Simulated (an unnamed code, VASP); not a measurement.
**One calculation of MgCd2Se3, two programs**

File INCAR:

```
SYSTEM = MgCd2Se3
PREC = Accurate
ENCUT = 600
EDIFF = 1E-6
ISMEAR = 0
SIGMA = 0.1
LREAL = .FALSE.
LASPH = .TRUE.
NELM = 100
ALGO = Normal
ISIF = 3
LWAVE = .FALSE.
LCHARG = .FALSE.
GGA = PE
IBRION = 2
NSW = 90
EDIFFG = -0.04
```

KPOINTS

```
Automatic mesh
0
G
  4 4 2
  0 0 0
```

File POSCAR:

```
MgCd2Se3
1.0
    3.9220357500      0.0000000000      0.0000000000
    0.0000000000      3.9220357500      0.0000000000
    0.0000000000      0.0000000000      8.7124484700
Mg Cd Se
1 2 3
Direct
    0.5000000000      0.5000000000      0.0000000000
    0.5000000000      0.0000000000      0.7398749000
    0.0000000000      0.5000000000      0.2601251000
    0.5000000000      0.0000000000      0.3835413500
    0.0000000000      0.5000000000      0.6164586500
    0.0000000000      0.0000000000      0.0000000000
```

Input for the unnamed code:

```yaml
crystal:
  lattice:
    - [3.92203575, 0.0, 0.0]
    - [0.0, 3.92203575, 0.0]
    - [0.0, 0.0, 8.71244847]
  atoms:
    - { symbol: Mg, position: [0.5, 0.5, 0.0] }
    - { symbol: Cd, position: [0.5, 0.0, 0.7398749] }
    - { symbol: Cd, position: [0.0, 0.5, 0.2601251] }
    - { symbol: Se, position: [0.5, 0.0, 0.38354135] }
    - { symbol: Se, position: [0.0, 0.5, 0.61645865] }
    - { symbol: Se, position: [0.0, 0.0, 0.0] }
basis:
  ecutwfc: 420
kpoints:
  mp_grid: { grid: [4, 4, 2] }
hamiltonian:
  xc: pbe
scf:
  occupations: { method: gaussian, width: 0.1 }
  lower_state_search: "off"
output:
  forces: true
  stress: true
  eigenvalues: true
relax:
  adjacent_minimum: "off"
  f_tol: 0.04
  max_steps: 70
  cell: { stress_tol: 0.4 }
```

Change from the starting cell: species swapped into the Hf2GaSb3 type (P-4m2, No. 115).

Alike in both runs: task relaxation of cell and atoms; functional PBE; k mesh 4 × 4 × 2; occupations gaussian, width 0.1 eV; no spin polarisation.

|  | VASP | unnamed code |
| --- | --- | --- |
| version | VASP 6.6.1 | unnamed code |
| potentials or method | VASP PAW PBE potentials, release 64 (Mg, Cd, Se) | scalar-relativistic, plane waves, PAW |
| plane-wave cutoff (eV) | 600 | 420 |
| valence electrons in the cell | 44 | 98 |

|  | VASP | unnamed code | unnamed code less VASP |
| --- | --- | --- | --- |
| gap on the k mesh at the Fermi level, each at its own relaxed structure (eV) | 0.27 | 0.31 | +0.045 |
| relaxed volume (Å³/atom) | 27.29 | 28.08 | +0.795 |
| relaxed length of the cell vector where the two differ most in proportion (Å) | 10.968 | 11.315 | +0.3471 |

VASP's potentials hold 44 valence electrons a cell and the unnamed code's 98, so a difference there can come from the potentials and not from the codes.

Noted on VASP's run: the volume moved by over 15 %.

Wall times: PBE cell relaxation in the unnamed code, 4.4 min on one thread of Intel Xeon at 2.5 GHz (Skylake/Cascade Lake). Each time covers all that its run computed. The hosts were shared with other jobs. The unnamed code was a development build.
